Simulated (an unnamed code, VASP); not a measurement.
## Rh: VASP beside the unnamed code

```
Rh
1.0
     2.73098    0.00000    0.00000
    -1.36549    2.36510    0.00000
     0.00000    0.00000    4.42849
Rh
2
Cartesian
  1.3655 0.7884 3.3214
  0.0000 1.5767 1.1071
```

Alike in both runs: task relaxation of cell and atoms; functional LDA; k mesh 14 × 14 × 8; occupations fermi-dirac, width 0.15 eV; no spin polarisation.

|  | VASP | unnamed code |
| --- | --- | --- |
| version | VASP 6.6.1 | unnamed code |
| potentials or method | VASP PAW LDA potentials, release 64 (Rh_sv_GW), cutoff 620 eV | plane waves, PAW |
| valence electrons in the cell | 34 | 34 |

VASP gave:

- relaxed volume (Å³/atom): 13.36
- relaxed length of the cell vector where the two differ most in proportion (Å): 2.675

Problem. Estimate the unnamed code's values.

Solution. Relaxed volume (Å³/atom): 13.32; relaxed length of the cell vector where the two differ most in proportion (Å): 2.673.

LDA's correlation is that of Perdew and Zunger in VASP and of Perdew and Wang (1992) in the unnamed code.
